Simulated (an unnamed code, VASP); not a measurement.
**Two plane-wave programs on BW3**

Contents of INCAR:

```
SYSTEM = BW3
ALGO = Normal ; EDIFF = 1E-6
EDIFFG = -0.04 ; ENCUT = 600
GGA = PE ; IBRION = 2
ISIF = 3 ; ISMEAR = 0
LASPH = .TRUE. ; LCHARG = .FALSE.
LREAL = .FALSE. ; LWAVE = .FALSE.
NELM = 60 ; NSW = 90
PREC = Accurate ; SIGMA = 0.1
```

File KPOINTS:

```
k-points
0
G
  4 4 4
  0 0 0
```

The input POSCAR:

```
BW3
1.0
    3.8872856700      0.0000000000      0.0000000000
    0.0000000000      3.8872856700      0.0000000000
    0.0000000000      0.0000000000      3.8872856700
B W
1 3
Direct
    0.0000000000      0.0000000000      0.0000000000
    0.5000000000      0.5000000000      0.0000000000
    0.5000000000      0.0000000000      0.5000000000
    0.0000000000      0.5000000000      0.5000000000
```

Input for the unnamed code:

```yaml
crystal:
  lattice:
    - [3.88728567, 0.0, 0.0]
    - [0.0, 3.88728567, 0.0]
    - [0.0, 0.0, 3.88728567]
  atoms:
    - { symbol: B, position: [0.0, 0.0, 0.0] }
    - { symbol: W, position: [0.5, 0.5, 0.0] }
    - { symbol: W, position: [0.5, 0.0, 0.5] }
    - { symbol: W, position: [0.0, 0.5, 0.5] }
basis:
  ecutwfc: 420
kpoints:
  mp_grid: { grid: [4, 4, 4] }
hamiltonian:
  xc: pbe
scf:
  occupations: { method: gaussian, width: 0.1 }
  lower_state_search: "off"
output:
  forces: true
  stress: true
  eigenvalues: true
relax:
  adjacent_minimum: "off"
  f_tol: 0.04
  max_steps: 70
  cell: { stress_tol: 0.4 }
```

Change from the starting cell: species swapped into the VIr3 type (Pm-3m, No. 221).

Alike in both runs: task relaxation of cell and atoms; functional PBE; k mesh 4 × 4 × 4; occupations gaussian, width 0.1 eV; no spin polarisation.

```csv
,VASP,unnamed code
version,VASP 6.6.1,unnamed code
potentials or method,"VASP PAW PBE potentials, release 64 (B, W_sv)","scalar-relativistic, plane waves, PAW"
plane-wave cutoff (eV),600,420
valence electrons in the cell,45,45
```

|  | VASP | unnamed code | unnamed code less VASP |
| --- | --- | --- | --- |
| gap on the k mesh at the Fermi level, each at its own relaxed structure (eV) | none | none | - |
| relaxed volume (Å³/atom) | 14.02 | 13.98 | -0.046 |
| relaxed length of the cell vector where the two differ most in proportion (Å) | 3.828 | 3.824 | -0.0042 |

A gap of «none» marks a metal or a gap that the smearing closes.

The k mesh is coarse, so the values compare programs but aren't converged. Neither program's run includes spin-orbit coupling.

Time and hardware:

- unnamed code: 6.3 s of wall time on 1 thread of an Arm Neoverse V1, started by `dft run input.yaml --threads 1 --pin off --max-ram 2560MiB --backend cpu --events-out ev --progress --plain --runs-dir out`.

Each time is that of a single run on a shared host, so it is rough. The unnamed code's time covers its whole relaxation, of 5 steps. The unnamed code was a development build.
